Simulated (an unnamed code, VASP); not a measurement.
## NbN2 in VASP and in the unnamed code

INCAR

```
SYSTEM = NbN2
ALGO = Normal
EDIFF = 1E-6
EDIFFG = -0.04
ENCUT = 600
GGA = PE
IBRION = 2
ISIF = 3
ISMEAR = 0
LASPH = .TRUE.
LCHARG = .FALSE.
LREAL = .FALSE.
LWAVE = .FALSE.
NELM = 100
NSW = 90
PREC = Accurate
SIGMA = 0.1
```

The input KPOINTS:

```
k-points
0
G
  6 6 6
  0 0 0
```

POSCAR

```
NbN2
1.0
    1.4362729089      0.8292325506      4.3379116020
   -1.4362729089      0.8292325506      4.3379116020
    0.0000000000     -1.6584651012      4.3379116020
Nb N
1 2
Direct
    0.0000000000      0.0000000000      0.0000000000
    0.7500000000      0.7500000000      0.7500000000
    0.2500000000      0.2500000000      0.2500000000
```

Input for the unnamed code:

```yaml
crystal:
  lattice:
    - [1.4362729089, 0.8292325506, 4.337911602]
    - [-1.4362729089, 0.8292325506, 4.337911602]
    - [0.0, -1.6584651012, 4.337911602]
  atoms:
    - { symbol: Nb, position: [0.0, 0.0, 0.0] }
    - { symbol: "N", position: [0.75, 0.75, 0.75] }
    - { symbol: "N", position: [0.25, 0.25, 0.25] }
basis:
  ecutwfc: 420
kpoints:
  mp_grid: { grid: [6, 6, 6] }
hamiltonian:
  xc: pbe
scf:
  occupations: { method: gaussian, width: 0.1 }
  lower_state_search: "off"
output:
  forces: true
  stress: true
  eigenvalues: true
relax:
  adjacent_minimum: "off"
  f_tol: 0.04
  max_steps: 70
  cell: { stress_tol: 0.4 }
```

Alike in both runs: task relaxation of cell and atoms; functional PBE; k mesh 6 × 6 × 6; occupations gaussian, width 0.1 eV; no spin polarisation.

|  | VASP | unnamed code |
| --- | --- | --- |
| version | VASP 6.6.1 | unnamed code |
| potentials or method | VASP PAW PBE potentials, release 64 (Nb_sv, N), cutoff 600 eV | scalar-relativistic, plane waves, PAW |
| valence electrons in the cell | 23 | 23 |

```csv
,VASP,unnamed code,unnamed code less VASP
"gap on the k mesh at the Fermi level, each at its own relaxed structure (eV)",none,none,-
relaxed volume (Å³/atom),13.14,13.18,+0.039
relaxed cell length with the largest relative difference (Å),4.910,4.911,+0.0006
```

A gap of «none» marks a metal or a gap that the smearing closes.

The k mesh is coarse, so the values compare programs but aren't converged. Noted on VASP's run: the volume moved by over 15 %.

How long it took:

|  | VASP | unnamed code |
| --- | --- | --- |
| wall time | not given | 12 s |
| run on | 1 core | 1 thread |
| processor | Intel Xeon Platinum 8488C (Sapphire Rapids) | Arm Neoverse V1 |
| launch command | `mpirun -np 1 vasp_std > vasp.out` | `dft run input.yaml --threads 1 --pin off --max-ram 2560MiB --backend cpu --events-out ev --progress --plain --runs-dir out` |

Each time is that of a single run on a shared host, so it is rough. The unnamed code's time covers its whole relaxation, of 9 steps. The unnamed code was a development build. These times show the scale of the cost.
